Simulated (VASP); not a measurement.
Input of a VASP 6.6.1 run:

The input INCAR:

```
SYSTEM = MgSe
ALGO = Normal
EDIFF = 1E-8
ENCUT = 520
GGA = PE
GGA_COMPAT = .False.
ISIF = 2
ISMEAR = -1
LASPH = .True.
LCHARG = .False.
LEFG = .True.
LREAL = .False.
LWAVE = .False.
NBANDS = 16
NELM = 120
PREC = Accurate
SIGMA = 0.01
```

Contents of KPOINTS:

```
k-points
0
Gamma
  7 7 4
  0 0 0
```

POSCAR

```
MgSe
1.0
    4.2214672133      0.0000000000      0.0000000000
   -2.1107336067      3.6558978480      0.0000000000
    0.0000000000      0.0000000000      6.7485506517
Mg Se
2 2
Direct
    0.6666666667      0.3333333333      0.4983122400
    0.3333333333      0.6666666667      0.9983122400
    0.6666666667      0.3333333333      0.8766877600
    0.3333333333      0.6666666667      0.3766877600
```

Potentials or basis: VASP PAW PBE potentials, release 64 (Mg, Se).

Command:

```bash
$ cat potpaw_PBE.64/Mg/POTCAR potpaw_PBE.64/Se/POTCAR > POTCAR
$ mpirun -np 1 vasp_std > vasp.out
```

**Question.** Estimate the largest force.

**Answer.** 0.087 eV/Å.

**Question.** Estimate the band gap on the k mesh.

**Answer.** 2.69 eV, direct.

**Question.** What does it give for the pressure?

**Answer.** 1.6 GPa.

Electric field gradients, principal values (V/Å²):
```
atom  least  middle  greatest (by size)
1 Mg  0.135   0.135              -0.271
2 Mg  0.135   0.135              -0.271
3 Se  2.843   2.843              -5.686
4 Se  2.843   2.843              -5.686
```

Caveat: the cell differs from its parent crystal (zz strain of -1 %); without QUAD_EFG the Cq values of the log hold for a quadrupole moment of 1 mb, not for the nuclei.

Timing: the VASP run behind this (4 atoms in its input) needed 76 s on one MPI rank of Intel Xeon 8259CL. The host was shared, so the time is rough.
